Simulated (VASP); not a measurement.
As:

```
As
1.0
     4.56640    0.00000    0.00000
    -2.28320    3.95462    0.00000
     0.00000    0.00000    2.83374
As
2
Direct
  0.33333 0.66667 0.00000
  0.66667 0.33333 0.00000
```

This isn't the form of As at room conditions, which is rhombohedral.

| Quantity | Value |
| --- | --- |
| Program | VASP 6.6.1 |
| Task | relaxation of cell and atoms |
| Functional | PBEsol-based screened hybrid with 25 % exact exchange |
| Potentials or basis | VASP PAW PBE potentials, release 64 (As) |
| Cutoff | 600 eV |
| k mesh | 4 × 4 × 5 |
| Occupations | fermi-dirac, width 0.05 eV |
| Spin | no spin polarisation |

At the start: pressure -4.7 GPa; volume 25.59 Å³/atom.

Where does the relaxation end?

Over 7 steps the energy falls by 45.6 meV/atom and the volume is 23.82 Å³/atom (-6.9 %); space group P6/mmm (No. 191, to 0.1 Å) before and after.

Step by step:
| step | energy change (eV) | largest force (eV/Å) | pressure (GPa) | volume (Å³) |
| --- | --- | --- | --- | --- |
| 1 | 0.0000 | 0.0001 | -4.67 | 51.17 |
| 2 | -0.0637 | 0.0003 | 3.27 | 45.77 |
| 3 | -0.0903 | 0.0002 | 0.00 | 47.68 |
| 4 | -0.0906 | 0.0002 | -0.25 | 47.84 |
| 5 | -0.0906 | 0.0001 | -0.36 | 47.90 |
| 6 | -0.0912 | 0.0001 | 0.12 | 47.55 |
| 7 | -0.0912 | 0.0001 | 0.02 | 47.63 |

Final structure:
```xyz
2
Lattice="4.4035 0.0000 0.0000 -2.2018 3.8136 0.0000 0.0000 0.0000 2.8363" Properties=species:S:1:pos:R:3 pbc="T T T"
As    0.0000    2.5424    0.0000
As    2.2018    1.2712    0.0000
```

Caveat: the k points lie up to 0.44 Å⁻¹ apart in the final cell, too coarse for converged energies and pressures of a metal; the PAW data sets were made with another functional, which shifts forces and pressure a little.

Cost: the VASP run behind this (2 atoms in its input) took 67 min on one MPI rank of Intel Xeon Platinum 8259CL (Skylake/Cascade Lake). Launch command: `mpirun -np 1 vasp_std > vasp.out`. The host was shared with other jobs, which can slow a run.
